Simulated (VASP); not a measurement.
# BiSb in VASP: notebook

BiSb is run at these levels: r2SCAN, PBE+D3(BJ); tasks: single point.

Program: VASP 6.6.1. These are calculated values, not measurements. Logs are shortened: lines on timing, memory, paths and dates and some standing lists are left out, and cuts for length are marked.

## 1. The cell of the first run

The cell holds a slab with vacuum, 2 atoms: a = 4.181 Å, b = 4.181 Å, c = 28.000 Å, α = 90.00°, β = 90.00°, γ = 120.00°.

## 2. Single point, r2SCAN

POSCAR

```
BiSb
1.0
    4.1806498806      0.0000000000      0.0000000000
   -2.0903249403      3.6205490009      0.0000000000
    0.0000000000      0.0000000000     28.0000000000
Sb Bi
1 1
Direct
    0.3333333333      0.6666666667      0.5303271532
    0.6666666667      0.3333333333      0.4696728468
```

INCAR.step1

```
PREC = Accurate
ENCUT = 440
ISMEAR = 0
SIGMA = 0.02
LREAL = F
LASPH = T
NELM = 120
LDIPOL = T
IDIPOL = 3
DIPOL = 0.5 0.5 0.500
NBANDS = 17
GGA = PE
ALGO = Normal
EDIFF = 1E-5
LWAVE = T
LCHARG = F
GGA_COMPAT = F
NELMDL = -8
```

INCAR.step2

```
PREC = Accurate
ENCUT = 440
EDIFF = 1E-6
ISMEAR = 0
SIGMA = 0.02
LREAL = F
LASPH = T
NELM = 120
ALGO = Normal
ISIF = 2
LWAVE = F
LCHARG = T
LDIPOL = T
IDIPOL = 3
DIPOL = 0.5 0.5 0.500
METAGGA = R2SCAN
LMIXTAU = T
LELF = T
LVHAR = T
LVACPOTAV = T
NBANDS = 17
ISTART = 1
GGA_COMPAT = F
```

KPOINTS

```
regular mesh
0
Gamma
  9 9 1
```

Potentials or basis: VASP PAW PBE potentials, release 64 (Sb, Bi_d).

The run is started by

```bash
cat potpaw_PBE.64/Sb/POTCAR potpaw_PBE.64/Bi_d/POTCAR > POTCAR
cp INCAR.step1 INCAR
mpirun -np 1 vasp_std > vasp.out
cp INCAR.step2 INCAR
mpirun -np 1 vasp_std > vasp.out
```

OUTCAR:

```text
PREC = Accurate
   ENCUT = 440
   EDIFF = 1E-6
   ISMEAR = 0
   LREAL = F
   LASPH = T
   NELM = 120
   ISIF = 2
   METAGGA = R2SCAN
   ISTART = 1

 ion  position               nearest neighbor table
   1  0.333  0.667  0.530-   2 2.95   2 2.95   2 2.95
   2  0.667  0.333  0.470-   1 2.95   1 2.95   1 2.95

  LATTYP: Found a hexagonal cell.
 ALAT       =     4.1806498806
 C/A-ratio  =     6.6975233037

  Lattice vectors:

 A1 = (   4.1806498806,   0.0000000000,   0.0000000000)
 A2 = (  -2.0903249403,   3.6205490009,   0.0000000000)
 A3 = (   0.0000000000,   0.0000000000,  28.0000000000)

Analysis of symmetry for initial positions (statically):
=====================================================================
 Subroutine PRICEL returns:
 Original cell was already a primitive cell.

 Routine SETGRP: Setting up the symmetry group for a
 hexagonal supercell.

 Subroutine GETGRP returns: Found  6 space group operations
 (whereof  6 operations were pure point group operations)
 out of a pool of 24 trial point group operations.

The static configuration has the point symmetry C_3v.

Analysis of symmetry for dynamics (positions and initial velocities):
=====================================================================
 Subroutine PRICEL returns:
 Original cell was already a primitive cell.

 Routine SETGRP: Setting up the symmetry group for a
 hexagonal supercell.

 Subroutine GETGRP returns: Found  6 space group operations
 (whereof  6 operations were pure point group operations)
 out of a pool of 24 trial point group operations.

The dynamic configuration has the point symmetry C_3v.

 Subroutine INISYM returns: Found  6 space group operations
 (whereof  6 operations are pure point group operations),
 and found     1 'primitive' translations

----------------------------------------------------------------------------------------

                                     Primitive cell

  volume of cell :     423.8149

  direct lattice vectors                    reciprocal lattice vectors
     4.180649881  0.000000000  0.000000000     0.239197261  0.138100603  0.000000000
    -2.090324940  3.620549001  0.000000000     0.000000000  0.276201206  0.000000000
     0.000000000  0.000000000 28.000000000     0.000000000  0.000000000  0.035714286

  length of vectors
     4.180649881  4.180649881 28.000000000     0.276201206  0.276201206  0.035714286

[... 71 lines left out ...]
   IBRION =     -1    ionic relax: 0-MD 1-quasi-New 2-CG
   NFREE  =      0    steps in history (QN), initial steepest desc. (CG)
   ISIF   =      2    stress and relaxation
   ISYM   =      2    0-nonsym 1-usesym 2-fastsym
   POTIM  = 0.5000    time-step for ionic-motion
   TEBEG  =    0.0;   TEEND  =   0.0 temperature during run
   PSTRESS=    0.0 pullay stress
   NELECT =      20.0000    total number of electrons
   NUPDOWN=      -1.0000    fix difference up-down
   EMIN   =  10.00;   EMAX   =-10.00  energy-range for DOS
   EFERMI =   0.00;   METHOD = LEGACY
   ISMEAR =     0;   SIGMA  =   0.02  broadening in eV -4-tet -1-fermi 0-gaus
   EFERMI_NEDOS =   21; number of points for ismear=-14 and -15
   IALGO  =     38    algorithm
   IMIX   =      4    mixing-type and parameters
     AMIX     =   0.40;   BMIX     =  1.00
     AMIX_MAG =   1.60;   BMIX_MAG =  1.00
  volume/ion in A,a.u.               =     211.91      1430.02
  Fermi-wavevector in a.u.,A,eV,Ry     =   0.591597  1.117957  4.761865  0.349987
  Thomas-Fermi vector in A             =   1.640087
   LORBIT       =      0    0 simple, 1 ext, 2 COOP (PROOUT), +10 PAW based schemes
   METAGGA = R2SCAN    functional components
   LHFCALC =     F    Hartree Fock is set to
   AEXX    =    0.0000 exact exchange contribution
   IVDW    =     0    specifies the selected vdW correction
   LEPSILON=     F    determine dielectric tensor
   LRPA    =     F    only Hartree local field effects (RPA)
 non-spin polarized calculation
 Gauss-broadening in eV      SIGMA  =   0.02
  energy-cutoff  :      440.00
  volume of cell :      423.81
 maximum number of plane-waves:      8912
 NGX is ok and might be reduce to    30
   NGX = 15   NGY = 15   NGZ = 95

 number of electron      20.0000002 magnetization

 dipolmoment           0.000000      0.000000      0.052704 electrons x Angstroem

 Free energy of the ion-electron system (eV)
  ---------------------------------------------------
  ext. energy  EPLUGINS =         0.00000000
  ---------------------------------------------------
  free energy    TOTEN  =       -83.97642895 eV

  energy without entropy =      -83.97642895  energy(sigma->0) =      -83.97642895

 E-fermi :  -2.7607     XC(G=0):  -1.9351

 val. band max:       -2.9086923743   @ k =   0.0000   0.0000   0.0000
 cond. band min:      -1.6516056587   @ k =   0.3333  -0.0000   0.0000
 fundamental gap:      1.2570867156
 Fermi energy:        -2.7607193006

 k-point     1 :       0.0000    0.0000    0.0000
  band No.  band energies     occupation
      1     -26.0040      2.00000
      2     -26.0040      2.00000
      3     -25.9525      2.00000
      4     -25.9525      2.00000
      5     -25.9412      2.00000
      6     -15.5185      2.00000
[... 217 lines left out ...]
      4     -25.9580      2.00000
      5     -25.9247      2.00000
      6     -13.5283      2.00000
[... 9 lines left out ...]
     16       4.6246      0.00000
     17       5.1325      0.00000

------------------------ aborting loop because EDIFF is reached ----------------------------------------

 vacuum level on the upper side and lower side of the slab       (xc-potential included)         0.187        -0.246

  FORCE on cell =-STRESS in cart. coord.  units (eV):
  Direction    XX          YY          ZZ          XY          YZ          ZX
  --------------------------------------------------------------------------------------
  -------------------------------------------------------------------------------------
  Total        0.0624721      0.0624721     -0.3219960      0.0000000     -0.0000000      0.0000000
  in kB        0.2361677      0.2361677     -1.2172639      0.0000000     -0.0000000      0.0000000
  external PRESSURE =      -0.2483095 kB  Pullay stress =       0.0000000 kB

 VOLUME and BASIS-vectors are now :
 -----------------------------------------------------------------------------
  energy-cutoff  :      440.00
  volume of cell :      423.81
      direct lattice vectors                 reciprocal lattice vectors
     4.180649881  0.000000000  0.000000000     0.239197261  0.138100603  0.000000000
    -2.090324940  3.620549001  0.000000000     0.000000000  0.276201206  0.000000000
     0.000000000  0.000000000 28.000000000     0.000000000  0.000000000  0.035714286

 POSITION                                       TOTAL-FORCE (eV/Angst)
 -----------------------------------------------------------------------------------
     -0.00000      2.41370     14.84916        -0.000000      0.000000     -0.192167
      2.09032      1.20685     13.15084         0.000000      0.000000      0.192167
 -----------------------------------------------------------------------------------
    total drift:                               -0.000001      0.000000      0.000869

  FREE ENERGIE OF THE ION-ELECTRON SYSTEM (eV)
  ---------------------------------------------------
  free  energy   TOTEN  =       -83.9764289536 eV

  energy  without entropy=      -83.9764289536  energy(sigma->0) =      -83.97642895

 vacuum level on the upper side and lower side of the slab         1.987         1.357
```

OUTCAR.step1:

```text
PREC = Accurate
   ENCUT = 440
   ISMEAR = 0
   LREAL = F
   LASPH = T
   NELM = 120
   GGA = PE
[... 453 lines left out ...]
     -0.00000      2.41370     14.84916        -0.000000      0.000000      0.061925
      2.09032      1.20685     13.15084         0.000000     -0.000000     -0.061925
 -----------------------------------------------------------------------------------
    total drift:                               -0.000000     -0.000000     -0.000047

  FREE ENERGIE OF THE ION-ELECTRON SYSTEM (eV)
  ---------------------------------------------------
  free  energy   TOTEN  =        -7.8063429156 eV

  energy  without entropy=       -7.8063429156  energy(sigma->0) =       -7.80634292

 vacuum level on the upper side and lower side of the slab         1.952         1.378
```

Run time: 13 min. Hardware: 1 thread of Intel Xeon 8481C, shared host; peak memory 0.5 GiB.

What came out:

| Item | Value |
| --- | --- |
| Free energy | -83.9764 eV |
| Largest force | 0.192 eV/Å |
| Band gap on the k mesh | 1.26 eV (least direct gap 1.34 eV) |
| Ionisation potential of the upper face | 4.90 eV |

Forces in eV/Å, atoms in the order of the input:
```
Sb   0.000  0.000 -0.192
Bi   0.000  0.000  0.192
```

Levels at points of the mesh, in eV from the valence-band top:
| k point | band 7 | band 8 | band 9 | band 10 | band 11 | band 12 | band 13 | band 14 |
| --- | --- | --- | --- | --- | --- | --- | --- | --- |
| (0.00, 0.00, 0.00) | -7.49 | -0.87 | 0.00 | 0.00 | 1.34 | 2.86 | 2.86 | 4.23 |

Caveat: the PAW data sets were made with another functional, which shifts forces and pressure a little; spin-orbit coupling is left out, which moves the levels of the heavy elements.

## 3. Single point, PBE+D3(BJ)

INCAR

```
SYSTEM = BiSb
PREC = Accurate ; ENCUT = 400
EDIFF = 1E-6 ; ISMEAR = 0
SIGMA = 0.02 ; LREAL = .False.
LASPH = .True. ; NELM = 120
ALGO = Normal ; ISIF = 2
LWAVE = .False. ; LCHARG = .False.
LDIPOL = .True. ; IDIPOL = 3
DIPOL = 0.5 0.5 0.500 ; GGA = PE
IVDW = 12 ; NBANDS = 17
GGA_COMPAT = .False. ; NELMDL = -8
```

KPOINTS

```
regular mesh
0
Gamma
  9 9 1
  0 0 0
```

POSCAR is that of step 2.

Potentials or basis: VASP PAW PBE potentials, release 64 (Sb, Bi_d).

The run is started by

```bash
cat potpaw_PBE.64/Sb/POTCAR potpaw_PBE.64/Bi_d/POTCAR > POTCAR
mpirun -np 1 vasp_std > vasp.out
```

Run time: 71 s. Hardware: 1 thread of Intel Xeon 8481C, shared host; peak memory 0.38 GiB.

Results (log left out):

```
Free energy                : -8.2655 eV
Largest force              : 0.033 eV/Å
Band gap on the k mesh     : 1.00 eV
Dispersion energy per atom : -0.230 eV
```

Forces on the atoms (eV/Å):
```
Sb   0.000  0.000  0.033
Bi   0.000  0.000 -0.033
```

Levels at points of the mesh, in eV from the valence-band top:
| k point | band 8 | band 9 | band 10 | band 11 | band 12 | band 13 |
| --- | --- | --- | --- | --- | --- | --- |
| (0.00, 0.00, 0.00) | -0.87 | 0.00 | 0.00 | 1.00 | 2.68 | 2.68 |

Caveat: spin-orbit coupling is left out, which moves the levels of the heavy elements.
